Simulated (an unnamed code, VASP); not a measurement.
One calculation of Ag2O, two programs

```xyz
6
Lattice="4.7139 0.0000 0.0000 0.0000 4.7139 0.0000 0.0000 0.0000 4.7139" Properties=species:S:1:pos:R:3 pbc="T T T"
Ag    1.1785    1.1785    1.1785
Ag    1.1785    3.5354    3.5354
Ag    3.5354    3.5354    1.1785
Ag    3.5354    1.1785    3.5354
O     0.0000    0.0000    0.0000
O     2.3570    2.3570    2.3570
```

Alike in both runs: task single point; functional PBE; k mesh 4 × 4 × 4; occupations fermi-dirac, width 0.02 eV; no spin polarisation.

|  | VASP | unnamed code |
| --- | --- | --- |
| version | VASP 6.6.1 | unnamed code |
| potentials or method | VASP PAW PBE potentials, release 64 (Ag, O) | plane waves, PAW |
| plane-wave cutoff (eV) | 600 | 420 |
| valence electrons in the cell | 56 | 88 |

```tsv
	VASP	unnamed code	unnamed code less VASP
pressure (GPa)	5.0	5.2	+0.19
```

VASP's potentials hold 56 valence electrons a cell and the unnamed code's 88, so a difference there can come from the potentials and not from the codes.

How long it took:

|  | VASP | unnamed code |
| --- | --- | --- |
| wall time | not given | 1.2 s |
| run on | 1 core | 2 threads |
| processor | Intel Xeon 6975P-C (Granite Rapids) | Arm Neoverse V2 |
| launch command | `mpirun -np 1 vasp_std > vasp.out` | `dft run input.yaml --threads 2 --pin off --max-ram 3686MiB --backend cpu --events-out ev --progress --plain --runs-dir out` |

Each time is that of a single run on a host shared with other jobs, which can slow it. A time includes anything else that the run computed. The unnamed code was a development build.
